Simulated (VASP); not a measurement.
# Al3GaN4 (P3m1) in VASP: notebook

The runs below take Al3GaN4 through single point, with r2SCAN, PBE.

Program: VASP 6.6.1. These are calculated values, not measurements. Logs are shortened: lines on timing, memory, paths and dates and some standing lists are left out, and cuts for length are marked.

### Step 1. The cell of the first run

The structure is trigonal, space group P3m1 (No. 156). The conventional cell has a = 3.125 Å, b = 3.125 Å, c = 10.073 Å, α = 90.00°, β = 90.00°, γ = 120.00°. Within 2.5 Å of Al (site symmetry 3m) lie 4 N at 1.89 to 1.90 Å. Al (site symmetry 3m) has 4 N at 1.90 Å within 2.5 Å. Within 2.5 Å of Al (site symmetry 3m) lie 4 N at 1.90 Å. Within 2.6 Å of Ga (site symmetry 3m) lie 4 N at 1.92 to 1.97 Å. N (site symmetry 3m) has 4 Al at 1.90 Å within 2.5 Å. N (site symmetry 3m) has 1 Al at 1.90 Å and 3 Ga at 1.92 Å within 2.5 Å. Within 2.5 Å of N (site symmetry 3m) lie 4 Al at 1.90 Å. N (site symmetry 3m) has 3 Al at 1.89 Å and 1 Ga at 1.97 Å within 2.5 Å.

### Step 2. Single point, r2SCAN

The input, POSCAR:

```
Al3GaN4
1.0
    3.1250569328      0.0000000000      0.0000000000
   -1.5625284664      2.7063786921      0.0000000000
    0.0000000000      0.0000000000     10.0734021820
Al Ga N
3 1 4
Direct
    0.3333333333      0.6666666667      0.0018689427
    0.3333333333      0.6666666667      0.4950864080
    0.6666666667      0.3333333333      0.2486614902
    0.6666666667      0.3333333333      0.7494173187
    0.3333333333      0.6666666667      0.1902260298
    0.3333333333      0.6666666667      0.6833152002
    0.6666666667      0.3333333333      0.4369173732
    0.6666666667      0.3333333333      0.9445072372
```

The input, INCAR.step1:

```
SYSTEM = Al3GaN4
PREC = Accurate ; ENCUT = 660
ISMEAR = -1 ; SIGMA = 0.02
LREAL = .False. ; LASPH = .True.
NELM = 120 ; NBANDS = 31
GGA = PE ; ALGO = Normal
EDIFF = 1E-5 ; LWAVE = .True.
LCHARG = .False. ; GGA_COMPAT = .False.
```

The input, INCAR.step2:

```
SYSTEM = Al3GaN4
PREC = Accurate ; ENCUT = 660
EDIFF = 1E-6 ; ISMEAR = -1
SIGMA = 0.02 ; LREAL = .False.
LASPH = .True. ; NELM = 120
ALGO = Normal ; ISIF = 2
LWAVE = .False. ; LCHARG = .False.
METAGGA = R2SCAN ; LMIXTAU = .True.
NBANDS = 31 ; ISTART = 1
GGA_COMPAT = .False.
```

The input, KPOINTS:

```
Automatic mesh
0
Gamma
  12 12 2
  0 0 0
```

Potentials or basis: VASP PAW PBE potentials, release 64 (Al, Ga_d, N).

Launch:

```console
cat potpaw_PBE.64/Al/POTCAR potpaw_PBE.64/Ga_d/POTCAR potpaw_PBE.64/N/POTCAR > POTCAR
cp INCAR.step1 INCAR
mpirun -np 1 vasp_std > vasp.out
cp INCAR.step2 INCAR
mpirun -np 1 vasp_std > vasp.out
```

OUTCAR:

```text
SYSTEM = Al3GaN4
   PREC = Accurate
   ENCUT = 660
   EDIFF = 1E-6
   ISMEAR = -1
   LREAL = .False.
   LASPH = .True.
   NELM = 120
   ISIF = 2
   METAGGA = R2SCAN
   ISTART = 1

 ion  position               nearest neighbor table
   1  0.333  0.667  0.002-   8 1.89   8 1.89   8 1.89   5 1.90   3 3.07   3 3.07   3 3.07   4 3.12
                             4 3.12   4 3.12
   2  0.333  0.667  0.495-   6 1.90   7 1.90   7 1.90   7 1.90   3 3.07   3 3.07   3 3.07   4 3.13
                             4 3.13   4 3.13
   3  0.667  0.333  0.249-   7 1.90   5 1.90   5 1.90   5 1.90   2 3.07   2 3.07   2 3.07   1 3.07
                             1 3.07   1 3.07
   4  0.667  0.333  0.749-   6 1.92   6 1.92   6 1.92   8 1.97   1 3.12   1 3.12   1 3.12   2 3.13
                             2 3.13   2 3.13
   5  0.333  0.667  0.190-   1 1.90   3 1.90   3 1.90   3 1.90
   6  0.333  0.667  0.683-   2 1.90   4 1.92   4 1.92   4 1.92
   7  0.667  0.333  0.437-   3 1.90   2 1.90   2 1.90   2 1.90
   8  0.667  0.333  0.945-   1 1.89   1 1.89   1 1.89   4 1.97

  LATTYP: Found a hexagonal cell.
 ALAT       =     3.1250569328
 C/A-ratio  =     3.2234299722

  Lattice vectors:

 A1 = (   3.1250569328,   0.0000000000,   0.0000000000)
 A2 = (  -1.5625284664,   2.7063786921,   0.0000000000)
 A3 = (   0.0000000000,   0.0000000000,  10.0734021820)

Analysis of symmetry for initial positions (statically):
=====================================================================
 Subroutine PRICEL returns:
 Original cell was already a primitive cell.

 Routine SETGRP: Setting up the symmetry group for a
 hexagonal supercell.

 Subroutine GETGRP returns: Found  6 space group operations
 (whereof  6 operations were pure point group operations)
 out of a pool of 24 trial point group operations.

The static configuration has the point symmetry C_3v.

Analysis of symmetry for dynamics (positions and initial velocities):
=====================================================================
 Subroutine PRICEL returns:
 Original cell was already a primitive cell.

 Routine SETGRP: Setting up the symmetry group for a
 hexagonal supercell.

 Subroutine GETGRP returns: Found  6 space group operations
 (whereof  6 operations were pure point group operations)
 out of a pool of 24 trial point group operations.

The dynamic configuration has the point symmetry C_3v.

 Subroutine INISYM returns: Found  6 space group operations
 (whereof  6 operations are pure point group operations),
 and found     1 'primitive' translations

----------------------------------------------------------------------------------------

[... 107 lines left out ...]
   NSW    =      0    number of steps for IOM
   IBRION =     -1    ionic relax: 0-MD 1-quasi-New 2-CG
   NFREE  =      0    steps in history (QN), initial steepest desc. (CG)
   ISIF   =      2    stress and relaxation
   ISYM   =      2    0-nonsym 1-usesym 2-fastsym
   POTIM  = 0.5000    time-step for ionic-motion
   TEBEG  =    0.0;   TEEND  =   0.0 temperature during run
   PSTRESS=    0.0 pullay stress
   NELECT =      42.0000    total number of electrons
   NUPDOWN=      -1.0000    fix difference up-down
   EMIN   =  10.00;   EMAX   =-10.00  energy-range for DOS
   EFERMI =   0.00;   METHOD = LEGACY
   ISMEAR =    -1;   SIGMA  =   0.02  broadening in eV -4-tet -1-fermi 0-gaus
   EFERMI_NEDOS =   21; number of points for ismear=-14 and -15
   IALGO  =     38    algorithm
   IMIX   =      4    mixing-type and parameters
     AMIX     =   0.40;   BMIX     =  1.00
     AMIX_MAG =   1.60;   BMIX_MAG =  1.00
  volume/ion in A,a.u.               =      10.65        71.87
  Fermi-wavevector in a.u.,A,eV,Ry     =   1.293254  2.443895 22.755811  1.672505
  Thomas-Fermi vector in A             =   2.424911
   LORBIT       =      0    0 simple, 1 ext, 2 COOP (PROOUT), +10 PAW based schemes
   METAGGA = R2SCAN    functional components
   LHFCALC =     F    Hartree Fock is set to
   AEXX    =    0.0000 exact exchange contribution
   IVDW    =     0    specifies the selected vdW correction
   LEPSILON=     F    determine dielectric tensor
   LRPA    =     F    only Hartree local field effects (RPA)
 non-spin polarized calculation
  energy-cutoff  :      660.00
  volume of cell :       85.20
 maximum number of plane-waves:      3330
 NGX is ok and might be reduce to    28
   NGX = 13   NGY = 13   NGZ = 43

 number of electron      42.0000003 magnetization

 Free energy of the ion-electron system (eV)
  ---------------------------------------------------
  ext. energy  EPLUGINS =         0.00000000
  ---------------------------------------------------
  free energy    TOTEN  =       -79.54329377 eV

  energy without entropy =      -79.54329377  energy(sigma->0) =      -79.54329377

 E-fermi :   6.2820     XC(G=0): -11.7481

 val. band max:        5.8848733752   @ k =   0.0000   0.0000   0.0000
 cond. band min:       9.7998212651   @ k =   0.0000   0.0000   0.0000
 fundamental gap:      3.9149478899
 Fermi energy:         6.2820005546

 k-point     1 :       0.0000    0.0000    0.0000
  band No.  band energies     occupation
      1     -10.5323      2.00000
      2      -9.8820      2.00000
      3      -9.5642      2.00000
      4      -8.6881      2.00000
      5      -7.5772      2.00000
      6      -7.5772      2.00000
[... 805 lines left out ...]
     30      17.2896      0.00000
     31      17.7880      0.00000

 [... further k-points ...]
[... 5 lines left out ...]
  --------------------------------------------------------------------------------------
  -------------------------------------------------------------------------------------
  Total        0.0203972      0.0203972      0.0090959      0.0000000      0.0000000      0.0000000
  in kB        0.3835825      0.3835825      0.1710541      0.0000000      0.0000000      0.0000000
  external PRESSURE =       0.3127397 kB  Pullay stress =       0.0000000 kB

 VOLUME and BASIS-vectors are now :
 -----------------------------------------------------------------------------
  energy-cutoff  :      660.00
  volume of cell :       85.20
      direct lattice vectors                 reciprocal lattice vectors
     3.125056933  0.000000000  0.000000000     0.319994170  0.184748720  0.000000000
    -1.562528466  2.706378692  0.000000000     0.000000000  0.369497441  0.000000000
     0.000000000  0.000000000 10.073402182     0.000000000  0.000000000  0.099271327

 POSITION                                       TOTAL-FORCE (eV/Angst)
 -----------------------------------------------------------------------------------
     -0.00000      1.80425      0.01883         0.000000      0.000000      0.001436
     -0.00000      1.80425      4.98720         0.000000      0.000000      0.001104
      1.56253      0.90213      2.50487        -0.000000      0.000000      0.002423
      1.56253      0.90213      7.54918        -0.000000     -0.000000      0.009883
     -0.00000      1.80425      1.91622         0.000000      0.000000     -0.003638
     -0.00000      1.80425      6.88331         0.000000      0.000000     -0.082392
      1.56253      0.90213      4.40124         0.000000      0.000000     -0.000919
      1.56253      0.90213      9.51440        -0.000000      0.000000      0.072102
 -----------------------------------------------------------------------------------
    total drift:                                0.000001     -0.000000      0.008813

  FREE ENERGIE OF THE ION-ELECTRON SYSTEM (eV)
  ---------------------------------------------------
  free  energy   TOTEN  =       -79.5432937714 eV

  energy  without entropy=      -79.5432937714  energy(sigma->0) =      -79.54329377
```

OSZICAR.step1:

```text
N       E                     dE             d eps       ncg     rms          rms(c)
DAV:   1     0.385892973096E+03    0.38589E+03   -0.21797E+04  2585   0.199E+03
DAV:   2    -0.786318570624E+01   -0.39376E+03   -0.36501E+03  2717   0.552E+02
DAV:   3    -0.634199392689E+02   -0.55557E+02   -0.54697E+02  2693   0.159E+02
DAV:   4    -0.659788841196E+02   -0.25589E+01   -0.25471E+01  3187   0.379E+01
DAV:   5    -0.660311149965E+02   -0.52231E-01   -0.52193E-01  2826   0.518E+00    0.168E+01
DAV:   6    -0.566103039884E+02    0.94208E+01   -0.29194E+01  3448   0.497E+01    0.534E+00
DAV:   7    -0.567964325305E+02   -0.18613E+00   -0.30742E+00  2853   0.119E+01    0.411E+00
DAV:   8    -0.567848618654E+02    0.11571E-01   -0.35512E-01  3189   0.631E+00    0.890E-01
DAV:   9    -0.567616877063E+02    0.23174E-01   -0.97787E-02  3713   0.422E+00    0.428E-01
DAV:  10    -0.567619789634E+02   -0.29126E-03   -0.10978E-02  2924   0.719E-01    0.204E-01
DAV:  11    -0.567625327083E+02   -0.55374E-03   -0.10437E-03  3041   0.251E-01    0.794E-02
DAV:  12    -0.567625493255E+02   -0.16617E-04   -0.20244E-04  3240   0.941E-02    0.248E-02
DAV:  13    -0.567625590516E+02   -0.97260E-05   -0.20633E-05  2467   0.347E-02
   1 F= -.56762559E+02 E0= -.56762559E+02  d E =-.165081E-10
```

Wall time 14 min (1 thread of Oxide Virtual Turin-like, shared host); peak memory 0.32 GiB.

What came out:

```
Free energy            : -79.5433 eV
Pressure               : 0.0 GPa
Largest force          : 0.082 eV/Å
Band gap on the k mesh : 3.91 eV
```

Forces in eV/Å, atoms in the order of the input:
```
Al   0.000  0.000  0.001
Al   0.000  0.000  0.001
Al   0.000  0.000  0.002
Ga   0.000  0.000  0.010
N    0.000  0.000 -0.004
N    0.000  0.000 -0.082
N    0.000  0.000 -0.001
N    0.000  0.000  0.072
```

Caveat: the PAW data sets were made with another functional, which shifts forces and pressure a little. A k mesh can miss the band edges.

### Step 3. Single point, PBE

The input, INCAR:

```
PREC = Accurate
ENCUT = 600
EDIFF = 1E-6
ISMEAR = -1
SIGMA = 0.02
LREAL = False
LASPH = True
NELM = 120
ALGO = Normal
ISIF = 2
LWAVE = False
LCHARG = False
GGA = PE
NBANDS = 31
GGA_COMPAT = False
```

The input, KPOINTS:

```
regular mesh
0
Gamma
  12 12 4
```

POSCAR is that of step 2.

Potentials or basis: VASP PAW PBE potentials, release 64 (Al, Ga_d, N).

Launch:

```console
cat potpaw_PBE.64/Al/POTCAR potpaw_PBE.64/Ga_d/POTCAR potpaw_PBE.64/N/POTCAR > POTCAR
mpirun -np 1 vasp_std > vasp.out
```

It took 4.1 min on 1 thread of Oxide Virtual Turin-like, shared host; peak memory 0.33 GiB.

The run converged. Its results:

* Free energy: -56.7543 eV
* Pressure: 4.7 GPa
* Largest force: 0.099 eV/Å
* Band gap on the k mesh: 3.38 eV

Forces on the atoms (eV/Å):
```
Al   0.000  0.000  0.012
Al   0.000  0.000 -0.032
Al   0.000  0.000 -0.015
Ga   0.000  0.000  0.021
N    0.000  0.000  0.016
N    0.000  0.000 -0.099
N    0.000  0.000  0.013
N    0.000  0.000  0.084
```

Levels at points of the mesh, in eV from the valence-band top:
```tsv
k point	band 19	band 20	band 21	band 22	band 23	band 24
(0.00, 0.00, 0.00)	-0.18	0.00	0.00	3.38	5.43	5.95
(0.50, 0.00, 0.00)	-1.68	-1.53	-0.90	4.76	5.04	5.42
(0.00, 0.00, 0.50)	-0.62	-0.01	-0.01	4.10	4.73	5.93
(0.50, 0.00, 0.50)	-1.41	-1.24	-1.10	4.48	4.93	5.53
```

Caveat: the cell stands under pressure. A k mesh can miss the band edges.

(Continued in part 2 of 2.)
